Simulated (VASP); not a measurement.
# Sb3S5 (R-3m) in VASP: further runs

The runs below take Sb3S5 through single point, with PBE.

Everything below comes from runs of VASP 6.6.1. Logs are shortened: lines on timing, memory, paths and dates and some standing lists are left out, and cuts for length are marked.

## 1. The cell of the first run

Symmetry: R-3m, No. 166, trigonal system. The conventional cell has a = 6.561 Å, b = 6.561 Å, c = 23.502 Å, α = 90.00°, β = 90.00°, γ = 120.00°. Sb (site symmetry -3m) has 2 S at 2.60 Å within 3.4 Å. Sb (site symmetry 3m) has 4 S at 2.69 to 3.23 Å within 3.5 Å. Within 3.1 Å of S (site symmetry 2/m) lie 2 S at 2.31 Å and 2 Sb at 2.69 Å. S (site symmetry 3m) has 3 S at 2.31 Å and 1 Sb at 2.60 Å within 3.1 Å.

The cell was generated, and may not be a known phase.

## 2. Single point, PBE

Contents of INCAR:

```
SYSTEM = Sb3S5
ALGO = Normal
EDIFF = 1E-6
ENCUT = 500
GGA = PE
GGA_COMPAT = .FALSE.
ISIF = 2
ISMEAR = 0
LASPH = .TRUE.
LCHARG = .TRUE.
LELF = .TRUE.
LREAL = .FALSE.
LVHAR = .TRUE.
LWAVE = .FALSE.
NBANDS = 32
NELM = 120
PREC = Accurate
SIGMA = 0.2
```

Contents of KPOINTS:

```
k-points
0
G
  3 3 3
  0 0 0
```

Contents of POSCAR:

```
Sb3S5
1.0
    3.2802947567      1.8938790627      7.8339133126
   -3.2802947567      1.8938790627      7.8339133126
    0.0000000000     -3.7877581197      7.8339133140
Sb S
3 5
Direct
    0.5000000000      0.5000000000      0.5000000000
    0.7477706619      0.7477706619      0.7477706619
    0.2522293381      0.2522293381      0.2522293381
    0.5000000000      0.5000000000      0.0000000000
    0.0000000000      0.5000000000      0.5000000000
    0.5000000000      0.0000000000      0.5000000000
    0.3895585233      0.3895585233      0.3895585233
    0.6104414767      0.6104414767      0.6104414767
```

Potentials or basis: VASP PAW PBE potentials, release 64 (Sb, S).

Command:

```sh
$ cat potpaw_PBE.64/Sb/POTCAR potpaw_PBE.64/S/POTCAR > POTCAR
$ mpirun -np 1 vasp_std > vasp.out
```

OUTCAR:

```text
SYSTEM = Sb3S5
   EDIFF = 1E-6
   ENCUT = 500
   GGA = PE
   ISIF = 2
   ISMEAR = 0
   LASPH = .TRUE.
   LREAL = .FALSE.
   NELM = 120
   PREC = Accurate

 ion  position               nearest neighbor table
   1  0.500  0.500  0.500-   7 2.60   8 2.60
   2  0.748  0.748  0.748-   4 2.69   5 2.69   6 2.69   8 3.23
   3  0.252  0.252  0.252-   4 2.69   5 2.69   6 2.69   7 3.23
   4  0.500  0.500  0.000-   7 2.31   8 2.31   2 2.69   3 2.69
   5  0.000  0.500  0.500-   7 2.31   8 2.31   2 2.69   3 2.69
   6  0.500  0.000  0.500-   7 2.31   8 2.31   2 2.69   3 2.69
   7  0.390  0.390  0.390-   5 2.31   6 2.31   4 2.31   1 2.60   3 3.23
   8  0.610  0.610  0.610-   5 2.31   6 2.31   4 2.31   1 2.60   2 3.23

  LATTYP: Found a trigonal (rhomboedric) cell.
 ALAT       =     8.7015693633
 COS(alpha) =     0.7157761210

  Lattice vectors:

 A1 = (   3.2802947567,   1.8938790627,   7.8339133126)
 A2 = (  -3.2802947567,   1.8938790627,   7.8339133126)
 A3 = (   0.0000000000,  -3.7877581197,   7.8339133140)

Analysis of symmetry for initial positions (statically):
=====================================================================
 Subroutine PRICEL returns:
 Original cell was already a primitive cell.

 Routine SETGRP: Setting up the symmetry group for a
 trigonal (rhombohedral) supercell.

 Subroutine GETGRP returns: Found 12 space group operations
 (whereof 12 operations were pure point group operations)
 out of a pool of 12 trial point group operations.

The static configuration has the point symmetry D_3d.

Analysis of symmetry for dynamics (positions and initial velocities):
=====================================================================
 Subroutine PRICEL returns:
 Original cell was already a primitive cell.

 Routine SETGRP: Setting up the symmetry group for a
 trigonal (rhombohedral) supercell.

 Subroutine GETGRP returns: Found 12 space group operations
 (whereof 12 operations were pure point group operations)
 out of a pool of 12 trial point group operations.

The dynamic configuration has the point symmetry D_3d.

 Subroutine INISYM returns: Found 12 space group operations
 (whereof 12 operations are pure point group operations),
 and found     1 'primitive' translations

----------------------------------------------------------------------------------------

                                     Primitive cell

  volume of cell :     292.0083

  direct lattice vectors                    reciprocal lattice vectors
     3.280294757  1.893879063  7.833913313     0.152425327  0.088002803  0.042550041
    -3.280294757  1.893879063  7.833913313    -0.152425327  0.088002803  0.042550041
     0.000000000 -3.787758120  7.833913314     0.000000000 -0.176005607  0.042550041

  length of vectors
     8.701569363  8.701569363  8.701569363     0.181075895  0.181075895  0.181075895

  position of ions in fractional coordinates (direct lattice)
     0.500000000  0.500000000  0.500000000
     0.747770662  0.747770662  0.747770662
     0.252229338  0.252229338  0.252229338
     0.500000000  0.500000000  0.000000000
     0.000000000  0.500000000  0.500000000
     0.500000000  0.000000000  0.500000000
     0.389558523  0.389558523  0.389558523
     0.610441477  0.610441477  0.610441477

  ion indices of the primitive-cell ions
   primitive index   ion index
                 1           1
                 2           2
                 3           3
                 4           4
                 5           5
                 6           6
                 7           7
                 8           8

----------------------------------------------------------------------------------------

 KPOINTS: k-points

Automatic generation of k-mesh.
 Grid dimensions read from file:
 generate k-points for:    3    3    3

 Generating k-lattice:

  Cartesian coordinates                     Fractional coordinates (reciprocal lattice)
     0.050808442  0.029334268  0.014183347     0.333333333  0.000000000  0.000000000
    -0.050808442  0.029334268  0.014183347     0.000000000  0.333333333  0.000000000
     0.000000000 -0.058668536  0.014183347     0.000000000  0.000000000  0.333333333

  Length of vectors
     0.060358632  0.060358632  0.060358632

  Shift w.r.t. Gamma in fractional coordinates (k-lattice)
     0.000000000  0.000000000  0.000000000

 Subroutine IBZKPT returns following result:
 ===========================================

 Found      6 irreducible k-points:

 Following reciprocal coordinates:
            Coordinates               Weight
  0.000000  0.000000  0.000000      1.000000
  0.333333  0.000000  0.000000      6.000000
  0.333333  0.333333  0.000000      6.000000
 -0.333333  0.333333  0.000000      6.000000
  0.333333  0.333333  0.333333      2.000000
 -0.333333  0.333333  0.333333      6.000000
   k-points           NKPTS =      6   k-points in BZ     NKDIM =      6   number of bands    NBANDS=     32
   number of dos      NEDOS =    301   number of ions     NIONS =      8
   total plane-waves  NPLWV = 262144
   dimension x,y,z NGX =    64 NGY =   64 NGZ =   64
   dimension x,y,z NGXF=   128 NGYF=  128 NGZF=  128
   ions per type =               3   5
   NGX,Y,Z   is equivalent  to a cutoff of  12.23, 12.23, 12.23 a.u.
   NGXF,Y,Z  is equivalent  to a cutoff of  24.45, 24.45, 24.45 a.u.
 SYSTEM =  Sb3S5
   PREC   = accura    normal or accurate (medium, high low for compatibility)
   ISTART =      0    job   : 0-new  1-cont  2-samecut
   ICHARG =      2    charge: 1-file 2-atom 10-const
   ISPIN  =      1    spin polarized calculation?
   LNONCOLLINEAR =      F non collinear calculations
   LSORBIT =      F    spin-orbit coupling
   LASPH  =      T    aspherical Exc in radial PAW
   ENCUT  =  500.0 eV  36.75 Ry    6.06 a.u.  15.86 15.86 15.86*2*pi/ulx,y,z
   NELM   =    120;   NELMIN=  2; NELMDL= -5     # of ELM steps
   EDIFF  = 0.1E-05   stopping-criterion for ELM
   LREAL  =      F    real-space projection
   EDIFFG = 0.1E-04   stopping-criterion for IOM
   NSW    =      0    number of steps for IOM
   IBRION =     -1    ionic relax: 0-MD 1-quasi-New 2-CG
   NFREE  =      0    steps in history (QN), initial steepest desc. (CG)
   ISIF   =      2    stress and relaxation
   ISYM   =      2    0-nonsym 1-usesym 2-fastsym
   POTIM  = 0.5000    time-step for ionic-motion
   TEBEG  =    0.0;   TEEND  =   0.0 temperature during run
   PSTRESS=    0.0 pullay stress
   NELECT =      45.0000    total number of electrons
   NUPDOWN=      -1.0000    fix difference up-down
   EMIN   =  10.00;   EMAX   =-10.00  energy-range for DOS
   EFERMI =   0.00;   METHOD = LEGACY
   ISMEAR =     0;   SIGMA  =   0.20  broadening in eV -4-tet -1-fermi 0-gaus
   EFERMI_NEDOS =   21; number of points for ismear=-14 and -15
   IALGO  =     38    algorithm
   IMIX   =      4    mixing-type and parameters
     AMIX     =   0.40;   BMIX     =  1.00
     AMIX_MAG =   1.60;   BMIX_MAG =  1.00
  volume/ion in A,a.u.               =      36.50       246.32
  Fermi-wavevector in a.u.,A,eV,Ry     =   0.877702  1.658617 10.481405  0.770362
  Thomas-Fermi vector in A             =   1.997687
   LORBIT       =      0    0 simple, 1 ext, 2 COOP (PROOUT), +10 PAW based schemes
   GGA     = PE    functional components
   LHFCALC =     F    Hartree Fock is set to
   AEXX    =    0.0000 exact exchange contribution
   IVDW    =     0    specifies the selected vdW correction
   LEPSILON=     F    determine dielectric tensor
   LRPA    =     F    only Hartree local field effects (RPA)
 non-spin polarized calculation
 Gauss-broadening in eV      SIGMA  =   0.20
  energy-cutoff  :      500.00
  volume of cell :      292.01
 maximum number of plane-waves:      7430
   NGX = 31   NGY = 31   NGZ = 31

 number of electron      44.9999999 magnetization

 Free energy of the ion-electron system (eV)
  ---------------------------------------------------
  ext. energy  EPLUGINS =         0.00000000
  ---------------------------------------------------
  free energy    TOTEN  =       -28.89416354 eV

  energy without entropy =      -28.80897076  energy(sigma->0) =      -28.85156715

 E-fermi :   2.2469     XC(G=0):  -7.2707

 val. band max:        2.2332124206   @ k =   0.3333   0.0000   0.0000
 cond. band min:       2.2895430344   @ k =  -0.3333   0.3333   0.3333
 fundamental gap:      0.0563306137
 Fermi energy:         2.2469327919

 k-point     1 :       0.0000    0.0000    0.0000
  band No.  band energies     occupation
      1     -14.0636      2.00000
      2     -12.0669      2.00000
      3     -10.8990      2.00000
      4     -10.8990      2.00000
      5      -9.1380      2.00000
      6      -7.9553      2.00000
[... 24 lines left out ...]
     31       6.1398      0.00000
     32       6.5376      0.00000

 k-point     2 :       0.3333    0.0000    0.0000
  band No.  band energies     occupation
      1     -13.8072      2.00000
      2     -12.8042      2.00000
      3     -10.9092      2.00000
      4     -10.2235      2.00000
      5      -9.4032      2.00000
      6      -7.4024      2.00000
[... 24 lines left out ...]
     31       5.4047      0.00000
     32       7.0965      0.00000

 k-point     3 :       0.3333    0.3333    0.0000
  band No.  band energies     occupation
      1     -13.8019      2.00000
      2     -12.8148      2.00000
      3     -10.9096      2.00000
      4     -10.2614      2.00000
      5      -9.3078      2.00000
      6      -7.4449      2.00000
[... 24 lines left out ...]
     31       5.7077      0.00000
     32       6.6505      0.00000

 k-point     4 :      -0.3333    0.3333    0.0000
  band No.  band energies     occupation
      1     -13.3911      2.00000
      2     -13.3754      2.00000
      3     -10.9205      2.00000
      4      -9.8147      2.00000
      5      -9.6660      2.00000
      6      -6.6323      2.00000
[... 24 lines left out ...]
     31       5.3189      0.00000
     32       6.3208      0.00000

 k-point     5 :       0.3333    0.3333    0.3333
  band No.  band energies     occupation
      1     -14.0555      2.00000
      2     -12.1110      2.00000
      3     -10.8994      2.00000
      4     -10.8994      2.00000
      5      -8.9349      2.00000
      6      -8.0775      2.00000
[... 24 lines left out ...]
     31       5.3154      0.00000
     32       6.2011      0.00000

 k-point     6 :      -0.3333    0.3333    0.3333
  band No.  band energies     occupation
      1     -13.7965      2.00000
      2     -12.8256      2.00000
      3     -10.9095      2.00000
      4     -10.2941      2.00000
      5      -9.2144      2.00000
      6      -7.4939      2.00000
[... 24 lines left out ...]
     31       5.6895      0.00000
     32       6.3400      0.00000

------------------------ aborting loop because EDIFF is reached ----------------------------------------

  FORCE on cell =-STRESS in cart. coord.  units (eV):
  Direction    XX          YY          ZZ          XY          YZ          ZX
  --------------------------------------------------------------------------------------
  -------------------------------------------------------------------------------------
  Total       -0.0922242     -0.0922242      0.2445976     -0.0000000      0.0000000      0.0000000
  in kB       -0.5060116     -0.5060116      1.3420470     -0.0000000      0.0000000      0.0000000
  external PRESSURE =       0.1100079 kB  Pullay stress =       0.0000000 kB

 VOLUME and BASIS-vectors are now :
 -----------------------------------------------------------------------------
  energy-cutoff  :      500.00
  volume of cell :      292.01
      direct lattice vectors                 reciprocal lattice vectors
     3.280294757  1.893879063  7.833913313     0.152425327  0.088002803  0.042550041
    -3.280294757  1.893879063  7.833913313    -0.152425327  0.088002803  0.042550041
     0.000000000 -3.787758120  7.833913314     0.000000000 -0.176005607  0.042550041

 POSITION                                       TOTAL-FORCE (eV/Angst)
 -----------------------------------------------------------------------------------
      0.00000      0.00000     11.75087         0.000000     -0.000000      0.000000
      0.00000      0.00000     17.57391         0.000000     -0.000000     -0.012723
      0.00000      0.00000      5.92783         0.000000      0.000000      0.012723
      0.00000      1.89388      7.83391        -0.000000     -0.000000      0.000000
     -1.64015     -0.94694      7.83391        -0.000000     -0.000000     -0.000000
      1.64015     -0.94694      7.83391         0.000000     -0.000000      0.000000
      0.00000      0.00000      9.15530         0.000000     -0.000000     -0.037964
      0.00000      0.00000     14.34644         0.000000      0.000000      0.037964
 -----------------------------------------------------------------------------------
    total drift:                                0.000000      0.000000     -0.000000

  FREE ENERGIE OF THE ION-ELECTRON SYSTEM (eV)
  ---------------------------------------------------
  free  energy   TOTEN  =       -28.8941635394 eV

  energy  without entropy=      -28.8089707603  energy(sigma->0) =      -28.85156715
```

Wall time 2.3 min (1 thread of Intel Xeon 8481C, shared host); peak memory 0.52 GiB.

Results:

| Property | Result |
| --- | --- |
| Free energy | -28.8942 eV |
| Pressure | 0.0 GPa |
| Largest force | 0.038 eV/Å |
| Band gap on the k mesh | zero (an odd number of electrons rules out a gap without spin polarisation) |

Forces in eV/Å, atoms in the order of the input:
```
Sb   0.000  0.000  0.000
Sb   0.000  0.000 -0.013
Sb   0.000  0.000  0.013
S    0.000  0.000  0.000
S    0.000  0.000  0.000
S    0.000  0.000  0.000
S    0.000  0.000 -0.038
S    0.000  0.000  0.038
```

Stress tensor (GPa, compression positive):
```
-0.05  0.00  0.00
 0.00 -0.05  0.00
 0.00  0.00  0.13
```

Caveat: the k points lie up to 0.38 Å⁻¹ apart, too coarse for converged energies and pressures of a metal; spin-orbit coupling is left out, which moves the levels of the heavy elements; an odd number of electrons without spin polarisation forces a metal; a magnetic or distorted state may lie lower.

## 3. Single point, PBE

This run uses another cell than the first one, of 39.39 Å³/atom.

Contents of INCAR:

```
SYSTEM = Sb3S5
PREC = Accurate ; ENCUT = 500
EDIFF = 1E-6 ; ISMEAR = 0
SIGMA = 0.2 ; LREAL = .False.
LASPH = .True. ; NELM = 120
ALGO = Normal ; ISIF = 2
LWAVE = .False. ; LCHARG = .False.
GGA = PE ; NBANDS = 32
GGA_COMPAT = .False.
```

Contents of KPOINTS:

```
regular mesh
0
Gamma
  3 3 3
  0 0 0
```

Contents of POSCAR:

```
Sb3S5
1.0
    3.8722730101      2.2356578647      6.0670381004
   -3.8722730101      2.2356578647      6.0670381004
    0.0000000000     -4.4713157295      6.0670381004
Sb S
3 5
Direct
    0.7757357358      0.7757357358      0.7757357358
    0.2242642642      0.2242642642      0.2242642642
    0.5000000000      0.5000000000      0.5000000000
    0.0000000000      0.0000000000      0.5000000000
    0.5000000000      0.0000000000      0.0000000000
    0.0000000000      0.5000000000      0.0000000000
    0.6324057432      0.6324057432      0.6324057432
    0.3675942568      0.3675942568      0.3675942568
```

Potentials or basis: VASP PAW PBE potentials, release 64 (Sb, S).

Command:

```sh
$ cat potpaw_PBE.64/Sb/POTCAR potpaw_PBE.64/S/POTCAR > POTCAR
$ mpirun -np 1 vasp_std > vasp.out
```

Run time: 75 s. Hardware: 1 thread of Intel Xeon 8481C, shared host; peak memory 0.44 GiB.

Results (log left out):

| Quantity | Value |
| --- | --- |
| Free energy | -30.7669 eV |
| Pressure | 0.0 GPa |
| Largest force | 0.019 eV/Å |
| Band gap on the k mesh | zero (an odd number of electrons rules out a gap without spin polarisation) |

Forces in eV/Å, atoms in the order of the input:
```
Sb   0.000  0.000 -0.013
Sb   0.000  0.000  0.013
Sb   0.000  0.000  0.000
S    0.000  0.000  0.000
S    0.000  0.000  0.000
S    0.000  0.000  0.000
S    0.000  0.000  0.019
S    0.000  0.000 -0.019
```

Levels at points of the mesh, in eV from the Fermi level:
```csv
k point,band 19,band 20,band 21,band 22,band 23,band 24,band 25,band 26
"(0.00, 0.00, 0.00)",-1.36,-1.09,-1.09,-0.96,0.33,1.06,1.06,1.12
```

Caveat: spin-orbit coupling is left out, which moves the levels of the heavy elements; an odd number of electrons without spin polarisation forces a metal; a magnetic or distorted state may lie lower.

The gap in the log of VASP goes by the Fermi energy; the results here count the filled bands.